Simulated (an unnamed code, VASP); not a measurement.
**K2Be2Pt in VASP and in the unnamed code**

INCAR

```
SYSTEM = K2Be2Pt
ALGO = Normal
EDIFF = 1E-7
EDIFFG = -0.04
ENCUT = 600
GGA = PE
IBRION = 2
ISIF = 3
ISMEAR = 0
LASPH = .True.
LCHARG = .False.
LREAL = .False.
LWAVE = .False.
NELM = 60
NSW = 90
PREC = Accurate
SIGMA = 0.1
```

KPOINTS

```
k-points
0
Gamma
  6 6 4
  0 0 0
```

POSCAR

```
K2Be2Pt
1.0
    5.3055334400      0.0000000000      0.0000000000
   -2.6527667200      4.5947267400      0.0000000000
    0.0000000000      0.0000000000      4.7901334500
K Be Pt
2 2 1
Direct
    0.3333333300      0.6666666700      0.5000000000
    0.6666666700      0.3333333300      0.5000000000
    0.3333333300      0.6666666700      0.0000000000
    0.6666666700      0.3333333300      0.0000000000
    0.0000000000      0.0000000000      0.5000000000
```

Input for the unnamed code:

```yaml
crystal:
  lattice:
    - [5.30553344, 0.0, 0.0]
    - [-2.65276672, 4.59472674, 0.0]
    - [0.0, 0.0, 4.79013345]
  atoms:
    - { symbol: K, position: [0.33333333, 0.66666667, 0.5] }
    - { symbol: K, position: [0.66666667, 0.33333333, 0.5] }
    - { symbol: Be, position: [0.33333333, 0.66666667, 0.0] }
    - { symbol: Be, position: [0.66666667, 0.33333333, 0.0] }
    - { symbol: Pt, position: [0.0, 0.0, 0.5] }
basis:
  ecutwfc: 420
kpoints:
  mp_grid: { grid: [6, 6, 4] }
hamiltonian:
  xc: pbe
scf:
  occupations: { method: gaussian, width: 0.1 }
  lower_state_search: "off"
output:
  forces: true
  stress: true
  eigenvalues: true
relax:
  adjacent_minimum: "off"
  f_tol: 0.04
  max_steps: 70
  cell: { stress_tol: 0.4 }
```

Alike in both runs: task relaxation of cell and atoms; functional PBE; k mesh 6 × 6 × 4; occupations gaussian, width 0.1 eV; no spin polarisation.

```csv
,VASP,unnamed code
version,VASP 6.6.1,unnamed code
potentials or method,"VASP PAW PBE potentials, release 64 (K_sv, Be, Pt)","scalar-relativistic, plane waves, PAW"
plane-wave cutoff (eV),600,420
valence electrons in the cell,32,40
```

VASP gave:

| Quantity | Value |
| --- | --- |
| gap on the k mesh at the Fermi level, each at its own relaxed structure (eV) | none |
| relaxed volume (Å³/atom) | 32.59 |
| relaxed length of the cell vector where the two differ most in proportion (Å) | 6.639 |

Q: Estimate the unnamed code's values.

A: gap on the k mesh at the Fermi level, each at its own relaxed structure (eV): none; relaxed volume (Å³/atom): 32.62; relaxed length of the cell vector where the two differ most in proportion (Å): 6.700.

A gap of «none» marks a metal or a gap that the smearing closes. VASP's potentials hold 32 valence electrons a cell and the unnamed code's 40, so a difference there can come from the potentials and not from the codes.

Spin-orbit coupling is off throughout. Noted on VASP's run: the volume moved by over 15 %.

Cost of the runs:

|  | VASP | unnamed code |
| --- | --- | --- |
| wall time | not given | 41 s |
| run on | 1 core | 1 thread |
| processor | Intel Xeon Platinum 8259CL (Skylake/Cascade Lake) | Arm Neoverse V2 |
| launch command | `mpirun -np 1 vasp_std > vasp.out` | `dft run input.yaml --threads 1 --pin off --max-ram 2560MiB --backend cpu --events-out ev --progress --plain --runs-dir out` |

Each time is that of a single run on a host shared with other jobs, which can slow it. The unnamed code's time covers its whole relaxation, of 12 steps. The unnamed code was a development build. These times show the scale of the cost.
